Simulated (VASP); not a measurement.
Runs of VASP 6.6.1 on PaGe. The structure is that of space group Fm-3m (No. 225), or close to it. The cells are those of the table. 

```tsv
cell	k mesh	gap on the mesh (eV)	pressure (GPa)	moment (μB)
a = 4.284 Å, angles 60.0°, 2 atoms	4 × 4 × 4	none	(b)	0.00
a = 4.225 Å, angles 60.0°, 2 atoms	8 × 8 × 8	none	-6.8	0.17
a = 4.251 Å, angles 60.0°, 2 atoms	8 × 8 × 8	none	-8.2	(c)
a = 4.284 Å, angles 60.0°, 2 atoms	8 × 8 × 8	none	-9.9	(a)
```

Alike in all rows: task single point; level PBE+U; potentials or basis VASP PAW PBE potentials, release 64 (Pa, Ge_d); spin collinear; Pa f U = 3.0 eV; cutoff (eV) 520; smearing gaussian 0.05 eV.

Question: Estimate the missing entries.

Answer: (a) 0.25; (b) -10.2; (c) 0.21.

Caveats: some runs use coarse meshes; spin-orbit coupling is left out, which moves the levels of the heavy elements; the U is typed as a test and isn't derived for this compound; the cell stands under tension (at least some runs); a moment this small can come from the mesh or the smearing (at least some runs).

A k mesh can miss the band edges, and the runs leave out spin-orbit coupling on Ge, Pa.

A gap of «none» marks levels without a gap at the run's occupations.

Cost: 4 timed runs behind this (PBE+U single point; inputs of 2 atoms) took 32 s to 6.4 min of wall time each, on one MPI rank of Intel Xeon Platinum 8488C (Sapphire Rapids). Launch command: `mpirun -np 1 vasp_std > vasp.out`. The hosts were shared with other jobs.
